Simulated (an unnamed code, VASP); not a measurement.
Two plane-wave programs on Al2Cu

File INCAR:

```
SYSTEM = Al2Cu
PREC     = Accurate       ! precision mode
ENCUT    = 520            ! plane-wave cutoff, eV
EDIFF    = 1E-7           ! SCF threshold, eV
ISMEAR   = 0              ! smearing method
SIGMA    = 0.15           ! smearing width, eV
LREAL    = .FALSE.        ! projectors in reciprocal space
LASPH    = .TRUE.         ! aspherical terms in the spheres
NELM     = 100            ! most SCF steps
ALGO     = Fast           ! electronic algorithm
ISIF     = 2              ! what is computed and relaxed
LWAVE    = .FALSE.        ! write WAVECAR
LCHARG   = .TRUE.         ! write CHGCAR
GGA      = PE             ! functional
LELF     = .TRUE.         ! ELF
LVHAR    = .TRUE.       
NBANDS   = 16             ! bands
```

Contents of KPOINTS:

```
regular mesh
0
G
  16 16 16
  0 0 0
```

File POSCAR:

```
Al2Cu
1.0
   -2.0446280232      2.1468594244      2.8912313231
    2.0446280232     -2.1468594244      2.8912313231
    2.0446280232      2.1468594244     -2.8912313231
Al Cu
2 1
Direct
    0.7500000000      0.2500000000      0.5000000000
    0.2500000000      0.7500000000      0.5000000000
    0.5000000000      0.5000000000      0.0000000000
```

Input for the unnamed code:

```yaml
crystal:
  lattice:
    - [-2.0446280232, 2.1468594244, 2.8912313231]
    - [2.0446280232, -2.1468594244, 2.8912313231]
    - [2.0446280232, 2.1468594244, -2.8912313231]
  atoms:
    - { symbol: Al, position: [0.75, 0.25, 0.5] }
    - { symbol: Al, position: [0.25, 0.75, 0.5] }
    - { symbol: Cu, position: [0.5, 0.5, 0.0] }
basis:
  ecutwfc: 420
kpoints:
  mp_grid: { grid: [16, 16, 16] }
hamiltonian:
  xc: pbe
scf:
  occupations: { method: gaussian, width: 0.15 }
output:
  forces: true
  stress: true
  eigenvalues: true
```

Change from the starting cell: strain +0.0500 x Voigt [0, 1, 0, 0, 0, 0], atoms carried along.

Alike in both runs: task single point; functional PBE; k mesh 16 × 16 × 16; occupations gaussian, width 0.15 eV; no spin polarisation.

|  | VASP | unnamed code |
| --- | --- | --- |
| version | VASP 6.6.1 | unnamed code |
| potentials or method | VASP PAW PBE potentials, release 64 (Al, Cu) | scalar-relativistic, plane waves, PAW |
| plane-wave cutoff (eV) | 520 | 420 |
| valence electrons in the cell | 17 | 25 |

VASP gave:

```
gap on the k mesh at the Fermi level (eV)                     : none
pressure (GPa)                                                : -4.0
traceless stress, the component that is largest in VASP (GPa) : -4.29
rms of the force components (eV/Å)                            : 0.082
```

**Question.** What did the unnamed code give for the same quantities?

**Answer.** gap on the k mesh at the Fermi level (eV): none; pressure (GPa): -3.9; traceless stress, the component that is largest in VASP (GPa): -4.32; rms of the force components (eV/Å): 0.081.

Atom by atom the forces differ by 0.001 eV/Å (rms over components). A gap of «none» marks a metal or a gap that the smearing closes. The functional is the same, so the differences come from potentials, cutoffs and numerics. VASP's potentials hold 17 valence electrons a cell and the unnamed code's 25, so a difference there can come from the potentials and not from the codes.

Run times:

- unnamed code: 24 s of wall time on 1 thread of an Intel Xeon Platinum 8259CL (Skylake/Cascade Lake), started by `dft run input.yaml --threads 1 --pin off --max-ram 2560MiB --backend cpu --events-out ev --progress --plain --runs-dir out`.

Each time is that of a single run on a shared host, so it is rough. A run may also have computed things that aren't shown. The unnamed code was a development build. These times show the scale of the cost.
